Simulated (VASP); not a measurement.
The system is AlBAs2.

```xyz
4
Lattice="3.6609 0.0000 0.0000 0.0000 3.6609 0.0000 0.0000 0.0000 5.4130" Properties=species:S:1:pos:R:3 pbc="T T T"
B     0.0000    0.0000    0.0000
As    0.0000    1.8304    1.1523
As    1.8304    0.0000    4.2607
Al    1.8304    1.8304    2.7065
```

Program: VASP 6.6.1. Alike in all runs: task single point; potentials or basis VASP PAW PBE potentials, release 64 (B, As, Al); no spin polarisation; cell as given.

Task: Order these runs on this cell by their band gap on the k mesh, lowest first.
A. level PBE; k mesh 6 × 6 × 4, shifted; cutoff (eV) 500; smearing gaussian 0.01 eV
B. level PBE; k mesh 6 × 6 × 4; cutoff (eV) 500; smearing gaussian 0.2 eV
C. level HSE06; k mesh 4 × 4 × 2; cutoff (eV) 420; smearing gaussian 0.01 eV; grid for exact exchange (PRECFOCK) Normal; share of exact exchange 0.25; screening parameter 0.2079 1/Å

Result: B (0.69 eV), A (0.91 eV), C (1.44 eV).

Caveats: some runs use coarse meshes; semilocal functionals underestimate gaps, and a narrow one can read as zero (at least some runs); a shifted mesh leaves out Γ, where band edges can lie (at least some runs).

A k mesh can miss the band edges.

Wall times with 4 atoms in the input: PBE single point (2 runs), 8 to 24 s each; HSE06 single point, 2.7 min. They ran on one MPI rank of Intel Xeon 8481C. Launch command: `mpirun -np 1 vasp_std > vasp.out`. Each time covers all that its run computed. The hosts were shared, so the times are rough.
